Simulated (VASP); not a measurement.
TaSi6O16 (a cell with a defect), 23 atoms in the cell. The cell holds a defect, 23 atoms: a = 8.726 Å, b = 8.726 Å, c = 7.186 Å, α = 65.69°, β = 65.69°, γ = 48.63°. 

- Program: VASP 6.6.1
- Task: single point
- Functional: PBE
- Potentials or basis: VASP PAW PBE potentials, release 64 (Si, Ta_pv, O)
- Cutoff: 520 eV
- k mesh: 1 × 1 × 1
- Occupations: fermi-dirac, width 0.01 eV
- Spin: no spin polarisation
- Dipole correction: no
- Charge: -3
- Further INCAR settings: ALGO = Normal; EDIFF = 1e-06; NBANDS = 82; NELECT = 134.0

Potentials or basis: VASP PAW PBE potentials, release 64 (Si, Ta_pv, O).

The run is started by

```bash
$ cat potpaw_PBE.64/Si/POTCAR potpaw_PBE.64/Ta_pv/POTCAR potpaw_PBE.64/O/POTCAR > POTCAR
$ mpirun -np 1 vasp_gam > vasp.out
```

Hardware: 1 thread of AMD EPYC 9R45 96-Core Processor (Zen 5), with other jobs on the host.

**Question.** Estimate the wall time of this run.

**Answer.** Run time: 46 s on 1 thread of AMD EPYC 9R45 96-Core Processor (Zen 5), on a shared host, peak memory 0.53 GiB. Counts: scf iterations 17, k points 1.
